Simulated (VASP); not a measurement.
Pd, 1 atom in the cell. Symmetry: I4/mmm, No. 139, tetragonal system. Conventional cell: a = 2.751 Å, b = 2.751 Å, c = 3.968 Å, α = 90.00°, β = 90.00°, γ = 90.00°. Pd (site symmetry 4/mmm) has 12 Pd at 2.75 to 2.78 Å within 3.6 Å.  This cell differs from its parent crystal: zz strain of +2 %.

| Item | Value |
| --- | --- |
| Program | VASP 6.6.1 |
| Task | electric field gradients |
| Functional | LDA |
| Potentials or basis | VASP PAW LDA potentials, release 64 (Pd) |
| Cutoff | 400 eV |
| k mesh | 18 × 18 × 18 |
| Occupations | fermi-dirac, width 0.05 eV |
| Spin | no spin polarisation |
| Dipole correction | no |
| Further INCAR settings | ALGO = Normal; EDIFF = 1e-08; NBANDS = 11 |

Potentials or basis: VASP PAW LDA potentials, release 64 (Pd).

Run with:

```console
$ cat potpaw_LDA.64/Pd/POTCAR > POTCAR
$ mpirun -np 1 vasp_std > vasp.out
```

Hardware: 1 thread of Intel Xeon 8481C (shared host).

How long does it take, and how much memory?

Run time: 27 s on 1 thread of Intel Xeon 8481C, on a shared host, peak memory 0.16 GiB. Counts: scf iterations 12, k points 480.
